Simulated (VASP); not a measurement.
Write the native input for VASP 6.6.1 that does the following.

* Task: single point
* Functional: PBEsol
* Potentials or basis: VASP PAW PBE potentials, release 64 (K_sv, Mg, I)
* Cutoff: 520 eV
* k mesh: 4 × 4 × 2
* Occupations: fermi-dirac, width 0.05 eV
* Spin: no spin polarisation
* Dipole correction: no
* Further INCAR settings: ALGO = Normal; EDIFF = 1e-06; NBANDS = 43

The structure of KMgI3 lies in POSCAR:

```
KMgI3
1.0
    5.7658631959      0.0126453024     -0.0142420224
    0.0124955653      5.7642492540     -0.0127841153
   -0.0281919367     -0.0255239605     11.5221201564
K Mg I
2 2 6
Direct
    0.0102755945      0.0648880435     -0.0161213372
    0.0537230172      0.0211785837      0.4839888312
    0.4942742316      0.5063353060      0.2492377673
    0.4911266481      0.5096121221      0.7492522043
   -0.0074290175      0.4955178796      0.2526961604
    0.4926639699      0.0040460609      0.2498752053
    0.4906030937      0.5001969009     -0.0000241272
   -0.0115297406      0.5094121978      0.7505741198
    0.4799879623      0.0083603604      0.7522581747
    0.4839751676      0.5065126376      0.4999162837
```

One way to write it, as run:

INCAR

```
PREC = Accurate ; ENCUT = 520
EDIFF = 1E-6 ; ISMEAR = -1
SIGMA = 0.05 ; LREAL = F
LASPH = T ; NELM = 60
ALGO = Normal ; ISIF = 2
LWAVE = F ; LCHARG = F
GGA = PS ; NBANDS = 43
```

KPOINTS

```
Automatic mesh
0
Gamma
  4 4 2
```

Potentials or basis: VASP PAW PBE potentials, release 64 (K_sv, Mg, I).

Launch:

```bash
$ cat potpaw_PBE.64/K_sv/POTCAR potpaw_PBE.64/Mg/POTCAR potpaw_PBE.64/I/POTCAR > POTCAR
$ mpirun -np 1 vasp_std > vasp.out
```

Results of the run:

- Pressure: 0.0 GPa
- Largest force: 0.008 eV/Å
- Band gap on the k mesh: 1.21 eV (least direct gap 1.72 eV)

Caveat: the PAW data sets were made with another functional, which shifts forces and pressure a little; spin-orbit coupling is left out, which moves the levels of the heavy elements.

Wall time 7 min on 1 thread of Intel(R) Xeon(R) Platinum 8259CL CPU @ 2.50GHz (Skylake/Cascade Lake), on a shared host, peak memory 0.65 GiB.
